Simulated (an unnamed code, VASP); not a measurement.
**One calculation of CaO, two programs**

Contents of POSCAR:

```
CaO
1.0
    2.9029088165      0.0000000000      0.0000000000
    0.0000000000      2.9029088165      0.0000000000
    0.0000000000      0.0000000000      2.9319379047
Ca O
1 1
Direct
    0.0000000000      0.0000000000      0.0000000000
    0.5000000000      0.5000000000      0.5000000000
```

Contents of INCAR.step1:

```
SYSTEM = CaO
ALGO     = Normal         ! electronic algorithm
EDIFF    = 1E-5           ! SCF threshold, eV
ENCUT    = 1480           ! plane-wave cutoff, eV
GGA      = PE             ! functional
GGA_COMPAT= .False.      
ISMEAR   = 0              ! smearing method
LASPH    = .True.         ! aspherical terms in the spheres
LCHARG   = .False.        ! write CHGCAR
LREAL    = .False.        ! projectors in reciprocal space
LWAVE    = .True.         ! write WAVECAR
NBANDS   = 15             ! bands
NELM     = 120            ! most SCF steps
PREC     = Accurate       ! precision mode
SIGMA    = 0.05           ! smearing width, eV
```

File INCAR.step2:

```
SYSTEM = CaO
ALGO     = Normal         ! electronic algorithm
EDIFF    = 1E-6           ! SCF threshold, eV
ENCUT    = 1480           ! plane-wave cutoff, eV
GGA_COMPAT= .False.      
ISIF     = 2              ! what is computed and relaxed
ISMEAR   = 0              ! smearing method
ISTART   = 1            
LASPH    = .True.         ! aspherical terms in the spheres
LCHARG   = .False.        ! write CHGCAR
LMIXTAU  = .True.       
LREAL    = .False.        ! projectors in reciprocal space
LWAVE    = .False.        ! write WAVECAR
METAGGA  = R2SCAN         ! meta-GGA
NBANDS   = 15             ! bands
NELM     = 120            ! most SCF steps
PREC     = Accurate       ! precision mode
SIGMA    = 0.05           ! smearing width, eV
```

Contents of KPOINTS:

```
k-points
0
Gamma
  8 8 8
  0 0 0
```

Input for the unnamed code:

```yaml
crystal:
  lattice:
    - [2.9029088165, 0.0, 0.0]
    - [0.0, 2.9029088165, 0.0]
    - [0.0, 0.0, 2.9319379047]
  atoms:
    - { symbol: Ca, position: [0.0, 0.0, 0.0] }
    - { symbol: O, position: [0.5, 0.5, 0.5] }
basis:
  ecutwfc: 500
  ecutrho_ratio: 4
kpoints:
  mp_grid: { grid: [8, 8, 8] }
hamiltonian:
  xc: r2scan
scf:
  occupations: { method: gaussian, width: 0.05 }
output:
  forces: true
  stress: true
  eigenvalues: true
```

Change from the starting cell: strain e3 = +0.01, atoms carried along.

Alike in both runs: task single point; functional r2SCAN; k mesh 8 × 8 × 8; occupations gaussian, width 0.05 eV; no spin polarisation.

```csv
,VASP,unnamed code
version,VASP 6.6.1,unnamed code
potentials or method,"VASP PAW PBE potentials, release 64 (Ca_sv, O_h)","scalar-relativistic, plane waves, PAW"
plane-wave cutoff (eV),1480,500
valence electrons in the cell,16,16
```

```csv
,VASP,unnamed code,unnamed code less VASP
gap on the k mesh at the Fermi level (eV),3.25,3.25,-0.006
least direct gap on the mesh (eV),3.55,3.55,-0.003
pressure (GPa),-0.2,-1.2,-1.02
"traceless stress, the component that is largest in VASP (GPa)",-2.65,-2.66,-0.002
```

VASP's potentials were made for PBE, not for r2SCAN.

How long it took:

- unnamed code: 2 s of wall time on 2 threads of an Arm Neoverse V1, started by `dft run input.yaml --threads 2 --pin off --max-ram 2662MiB --backend cpu --events-out ev --progress --plain --runs-dir out`.

Each time is that of a single run on a host shared with other jobs, which can slow it. A run may also have computed things that aren't shown. The unnamed code was a development build.
